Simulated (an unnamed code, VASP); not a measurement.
**Two plane-wave programs on Os**

File POSCAR:

```
Os
1.0
    2.7877234178      0.0000000000      0.0000000000
   -1.3938617089      2.4142392985      0.0000000000
    0.0000000000      0.0000000000      4.4044215090
Os
2
Direct
    0.6666666667      0.3333333333      0.7500000000
    0.3333333333      0.6666666667      0.2500000000
```

File INCAR.step1:

```
SYSTEM = Os
PREC = Accurate
ENCUT = 520
EDIFF = 1E-5
ISMEAR = -1
SIGMA = 0.05
LREAL = .FALSE.
LASPH = .TRUE.
NELM = 80
ALGO = Normal
ISIF = 2
LWAVE = .TRUE.
GGA = PE
NBANDS = 15
```

The input INCAR.step2:

```
SYSTEM = Os
PREC = Accurate
ENCUT = 520
EDIFF = 1E-6
ISMEAR = -1
SIGMA = 0.05
LREAL = .FALSE.
LASPH = .TRUE.
NELM = 80
ALGO = Normal
ISIF = 2
LWAVE = .FALSE.
LCHARG = .TRUE.
GGA = PE
LHFCALC = .TRUE.
AEXX = 1.0
ALDAC = 0.0
AGGAC = 0.0
PRECFOCK = Normal
LELF = .TRUE.
LVHAR = .TRUE.
ISTART = 1
NBANDS = 15
```

File KPOINTS:

```
Automatic mesh
0
G
  6 6 3
  0 0 0
```

Contents of input.yaml:

```yaml
crystal:
  lattice:
    - [2.7877234178, 0.0, 0.0]
    - [-1.3938617089, 2.4142392985, 0.0]
    - [0.0, 0.0, 4.404421509]
  atoms:
    - { symbol: Os, position: [0.6666666667, 0.3333333333, 0.75] }
    - { symbol: Os, position: [0.3333333333, 0.6666666667, 0.25] }
hamiltonian:
  xc: hf
  pseudopotentials: { kind: paw }
kpoints:
  mp_grid: { grid: [6, 6, 3] }
scf:
  occupations: { method: fermi_dirac, width: 0.05 }
output:
  forces: true
  stress: true
  eigenvalues: true
  write_density: true
  write_potential: true
  elf: true
  volumetric_format: npy
```

Alike in both runs: task single point; functional HF; k mesh 6 × 6 × 3; occupations fermi-dirac, width 0.05 eV; no spin polarisation.

|  | VASP | unnamed code |
| --- | --- | --- |
| version | VASP 6.6.1 | unnamed code |
| potentials or method | VASP PAW PBE potentials, release 64 (Os) | unnamed-code PAW |
| plane-wave cutoff (eV) | 520 | 420 |
| valence electrons in the cell | 16 | 32 |

```tsv
	VASP	unnamed code	unnamed code less VASP
gap on the k mesh at the Fermi level (eV)	none	none	-
pressure (GPa)	-28.5	-31.5	-3.03
traceless stress, the component that is largest in VASP (GPa)	-7.88	-9.82	-1.933
```

VASP's potentials were made for PBE, not for HF. A gap of «none» marks a metal or a gap that the smearing closes. The pressures are high and differ by over a tenth, so treat them with care. VASP's potentials hold 16 valence electrons a cell and the unnamed code's 32, so a difference there can come from the potentials and not from the codes.

The k mesh is coarse, so the values compare programs but aren't converged. Neither program's run includes spin-orbit coupling.

Run times:

- unnamed code: 21 s of wall time on 2 threads of an AMD EPYC 7B13 (Zen 3), started by `dft run input.yaml --threads 2 --pin off --max-ram 5632MiB --backend cpu --events-out ev --progress --plain --runs-dir out`.

Each time is that of a single run on a shared host, so it is rough. A time includes anything else that the run computed. The unnamed code was a development build.
